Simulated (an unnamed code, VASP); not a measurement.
**Two plane-wave programs on HfO2**

```
Hf O
1.0
     5.11291    0.00000    0.00000
     0.00000    4.90260    0.00000
     0.00000    0.00000    4.92995
Hf O
4 8
Direct
  0.96699 0.73252 0.74144
  0.53301 0.73252 0.24144
  0.46699 0.26748 0.74144
  0.03301 0.26748 0.24144
  0.63213 0.92865 0.87927
  0.86787 0.92865 0.37927
  0.23395 0.53988 0.49229
  0.26605 0.53988 0.99229
  0.76605 0.46012 0.99229
  0.73395 0.46012 0.49229
  0.13213 0.07135 0.87927
  0.36787 0.07135 0.37927
```

Alike in both runs: task single point; functional PBEsol; dispersion D3(BJ); k mesh 5 × 6 × 5; occupations fermi-dirac, width 0.05 eV; no spin polarisation.

|  | VASP | unnamed code |
| --- | --- | --- |
| version | VASP 6.6.1 | unnamed code |
| potentials or method | VASP PAW PBE potentials, release 64 (Hf_pv, O) | unnamed-code PAW |
| plane-wave cutoff (eV) | 520 | 420 |
| valence electrons in the cell | 88 | 152 |

VASP gave:

* gap on the k mesh at the Fermi level (eV): 4.54
* least direct gap on the mesh (eV): 4.76
* pressure (GPa): 13.1
* traceless stress, the component that is largest in VASP (GPa): 1.01
* rms of the force components (eV/Å): 0.151

Task: Estimate the unnamed code's values.

Result: gap on the k mesh at the Fermi level (eV): 4.57; least direct gap on the mesh (eV): 4.78; pressure (GPa): 16.6; traceless stress, the component that is largest in VASP (GPa): 0.92; rms of the force components (eV/Å): 0.169.

VASP's potentials were made for PBE, not for PBEsol. Atom by atom the forces differ by 0.034 eV/Å (rms over components). VASP's potentials hold 88 valence electrons a cell and the unnamed code's 152, so a difference there can come from the potentials and not from the codes.

Spin-orbit coupling is off throughout. Noted on the unnamed code's run: odd divisions of the mesh miss points on the zone boundary, where band edges often lie, so the gap on the mesh can be too wide.

How long it took:

- unnamed code: 22 s of wall time on 2 threads of an Arm Neoverse V2, started by `dft run input.yaml --threads 2 --pin off --max-ram 5120MiB --backend cpu --events-out ev --progress --plain --runs-dir out`.

Each run was timed once on a host shared with other jobs, which can slow it. A run may also have computed things that aren't shown. The unnamed code was a development build. These times show the scale of the cost.
